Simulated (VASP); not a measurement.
Crystal: Re.

```
Re
1.0
     2.79998    0.00000    0.00000
    -1.39999    2.42486    0.00000
     0.00000    0.00000    4.42545
Re
2
Direct
  0.33333 0.66667 0.25000
  0.66667 0.33333 0.75000
```

```yaml
Program: VASP 6.6.1
Task: relaxation of cell and atoms
Functional: PBE
Potentials_or_basis: VASP PAW PBE potentials, release 64 (Re)
Cutoff: 600 eV
k_mesh: 18 × 18 × 10
Occupations: gaussian, width 0.1 eV
Spin: no spin polarisation
```

At the start: pressure -2.0 GPa; volume 15.02 Å³/atom.

Question: Where does the relaxation end?

Answer: Over 5 steps the energy falls by 6.8 meV/atom and the volume is 14.93 Å³/atom (-0.6 %); space group P6_3/mmc (No. 194, to 0.1 Å) before and after.

The path:
| step | energy change (eV) | largest force (eV/Å) | pressure (GPa) | volume (Å³) |
| --- | --- | --- | --- | --- |
| 1 | 0.0000 | 0.0000 | -1.98 | 30.05 |
| 2 | 0.0122 | 0.0000 | 8.50 | 29.23 |
| 3 | -0.0118 | 0.0000 | 2.08 | 29.71 |
| 4 | -0.0033 | 0.0000 | -4.83 | 30.27 |
| 5 | -0.0135 | 0.0000 | -0.03 | 29.87 |

Final structure:
```xyz
2
Lattice="2.7742 0.0000 0.0000 -1.3871 2.4026 0.0000 0.0000 0.0000 4.4814" Properties=species:S:1:pos:R:3 pbc="T T T"
Re    0.0000    1.6017    1.1204
Re    1.3871    0.8009    3.3611
```

Run time: the PBE cell relaxation behind this (2 atoms in its input) took 1.7 min of wall time on one MPI rank of Intel Xeon 6975P-C (Granite Rapids). Launch command: `mpirun -np 1 vasp_std > vasp.out`. The host was shared with other jobs.
